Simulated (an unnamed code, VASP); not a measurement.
# PbF2 in VASP and in the unnamed code

```xyz
3
Lattice="0.0000 2.9921 2.9921 2.9699 0.0223 2.9699 2.9699 2.9699 0.0223" Properties=species:S:1:pos:R:3 pbc="T T T"
Pb    0.0000    0.0000    0.0000
F     1.4849    1.4961    1.4961
F     4.4548    4.4882    4.4882
```

Change from the starting cell: strain +0.0150 x Voigt [0, 0, 0, 1, 0, 0], atoms carried along.

Alike in both runs: task single point; functional r2SCAN; k mesh 8 × 8 × 8; occupations gaussian, width 0.05 eV; no spin polarisation.

|  | VASP | unnamed code |
| --- | --- | --- |
| version | VASP 6.6.1 | unnamed code |
| potentials or method | VASP PAW PBE potentials, release 64 (Pb_d, F) | scalar-relativistic, plane waves, PAW |
| plane-wave cutoff (eV) | 520 | 500 |
| valence electrons in the cell | 28 | 28 |

VASP gave:

| Item | Value |
| --- | --- |
| gap on the k mesh at the Fermi level (eV) | 4.93 |
| least direct gap on the mesh (eV) | 5.08 |
| pressure (GPa) | -0.8 |
| traceless stress, the component that is largest in VASP (GPa) | -0.50 |
| rms of the force components (eV/Å) | 0.019 |

**Question.** What did the unnamed code give for the same quantities?

**Answer.** gap on the k mesh at the Fermi level (eV): 4.93; least direct gap on the mesh (eV): 5.07; pressure (GPa): -0.7; traceless stress, the component that is largest in VASP (GPa): -0.48; rms of the force components (eV/Å): 0.018.

VASP's potentials were made for PBE, not for r2SCAN. Atom by atom the forces differ by 0.001 eV/Å (rms over components). The functional is the same, so the differences come from potentials, cutoffs and numerics.

Spin-orbit coupling is off throughout.

Time and hardware:

- unnamed code: 6 s of wall time on 1 thread of a virtual AMD Turin (Zen 5), started by `dft run input.yaml --threads 1 --pin off --max-ram 2560MiB --backend cpu --events-out ev --progress --plain --runs-dir out`.

Each run was timed once on a shared host, so it is rough. A run may also have computed things that aren't shown. The unnamed code was a development build.
